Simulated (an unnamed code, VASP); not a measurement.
Two plane-wave programs on SrO

```
Sr O
1.0
     0.00000    2.56500    2.56500
     2.56500    0.00000    2.56500
     2.56500    2.56500    0.00000
Sr O
1 1
Direct
  0.00000 0.00000 0.00000
  0.50000 0.50000 0.50000
```

Alike in both runs: task relaxation of cell and atoms; functional PBE; k mesh 8 × 8 × 8; occupations gaussian, width 0.02 eV; no spin polarisation.

|  | VASP | unnamed code |
| --- | --- | --- |
| version | VASP 6.6.1 | unnamed code |
| potentials or method | VASP PAW PBE potentials, release 64 (Sr_sv, O) | scalar-relativistic, plane waves, PAW |
| plane-wave cutoff (eV) | 600 | 420 |
| valence electrons in the cell | 16 | 16 |

```tsv
	VASP	unnamed code	unnamed code less VASP
gap on the k mesh at the Fermi level, each at its own relaxed structure (eV)	3.28	3.33	+0.044
relaxed volume (Å³/atom)	17.62	17.53	-0.090
relaxed length of the cell vector where the two differ most in proportion (Å)	3.680	3.673	-0.0063
```

Run times:

- unnamed code: 1.5 s of wall time on 4 threads of an Intel Xeon 6975P-C (Granite Rapids), started by `dft run input.yaml --threads 4 --pin off --max-ram 10240MiB --backend cpu --events-out ev --progress --plain --runs-dir out`.

Each run was timed once on a shared host, so it is rough. The unnamed code's time covers its whole relaxation, of 7 steps. The unnamed code was a development build.
